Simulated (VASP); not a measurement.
# GaP: single point with PBEsol

The system is GaP.

```
Ga P
1.0
     0.00000    2.69203    2.69203
     2.69203    0.00000    2.69203
     2.69203    2.69203    0.00000
Ga P
1 1
Direct
  0.00000 0.00000 0.00000
  0.25000 0.25000 0.25000
```

This cell differs from its parent crystal: strained cell.

| Quantity | Value |
| --- | --- |
| Program | VASP 6.6.1 |
| Task | single point |
| Functional | PBEsol |
| Potentials or basis | VASP PAW PBE potentials, release 64 (Ga_d, P) |
| Cutoff | 500 eV |
| k mesh | 8 × 8 × 8 |
| Occupations | gaussian, width 0.02 eV |
| Spin | no spin polarisation |

```
Pressure               : 2.6 GPa
Band gap on the k mesh : 1.44 eV (least direct gap 2.05 eV)
```

Levels at points of the mesh, in eV from the valence-band top:
| k point | band 5 | band 6 | band 7 | band 8 | band 9 | band 10 | band 11 | band 12 | band 13 | band 14 |
| --- | --- | --- | --- | --- | --- | --- | --- | --- | --- | --- |
| (0.00, 0.00, 0.00) | -14.50 | -12.81 | 0.00 | 0.00 | 0.00 | 2.05 | 3.81 | 3.81 | 3.81 | 8.73 |
| (0.50, 0.00, 0.00) | -14.49 | -10.59 | -6.91 | -1.18 | -1.18 | 1.70 | 4.64 | 4.64 | 8.15 | 11.01 |
| (0.50, 0.50, 0.00) | -14.47 | -9.63 | -6.99 | -2.84 | -2.84 | 1.44 | 1.68 | 10.83 | 10.83 | 11.43 |

Run time: 14 s on 1 thread of Intel(R) Xeon(R) Platinum 8259CL CPU @ 2.50GHz (Skylake/Cascade Lake) (shared host), peak memory 0.16 GiB.

Caveat: the cell differs from its parent crystal (strained cell); the PAW data sets were made with another functional, which shifts forces and pressure a little. A k mesh can miss the band edges.
